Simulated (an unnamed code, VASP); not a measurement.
One calculation of Pt, two programs

```
Pt
1.0
     0.00000    1.96090    1.96090
     1.96090    0.00000    1.96090
     1.96090    1.96090    0.00000
Pt
1
Cartesian
  0.0000 0.0000 0.0000
```

Alike in both runs: task relaxation of cell and atoms; functional BLYP; k mesh 12 × 12 × 12; occupations fermi-dirac, width 0.05 eV; no spin polarisation.

|  | VASP | unnamed code |
| --- | --- | --- |
| version | VASP 6.6.1 | unnamed code |
| potentials or method | VASP PAW PBE potentials, release 64 (Pt_sv_GW) | unnamed-code PAW |
| plane-wave cutoff (eV) | 500 | 420 |
| valence electrons in the cell | 18 | 18 |

```csv
,VASP,unnamed code,unnamed code less VASP
"gap on the k mesh at the Fermi level, each at its own relaxed structure (eV)",none,none,-
relaxed volume (Å³/atom),16.48,16.64,+0.165
relaxed length of the cell vector where the two differ most in proportion (Å),2.856,2.866,+0.0095
```

VASP's potentials were made for PBE, not for BLYP. A gap of «none» marks a metal or a gap that the smearing closes.

Neither program's run includes spin-orbit coupling. Noted on the unnamed code's run: the plane-wave basis is chosen anew once the cell has moved, so the energies of steps on either side of that aren't comparable.

Run times:

|  | VASP | unnamed code |
| --- | --- | --- |
| wall time | not given | 4.9 s |
| run on | 1 core | 2 threads |
| processor | AMD EPYC 9R45 (Zen 5) | AMD EPYC 7R43 (Zen 3) |
| launch command | `mpirun -np 1 vasp_std > vasp.out` | `dft run input.yaml --threads 2 --pin off --max-ram 5632MiB --backend cpu --events-out ev --progress --plain --runs-dir out` |

Each run was timed once on a host shared with other jobs, which can slow it. The unnamed code's time covers its whole relaxation, of 5 steps. The unnamed code was a development build.
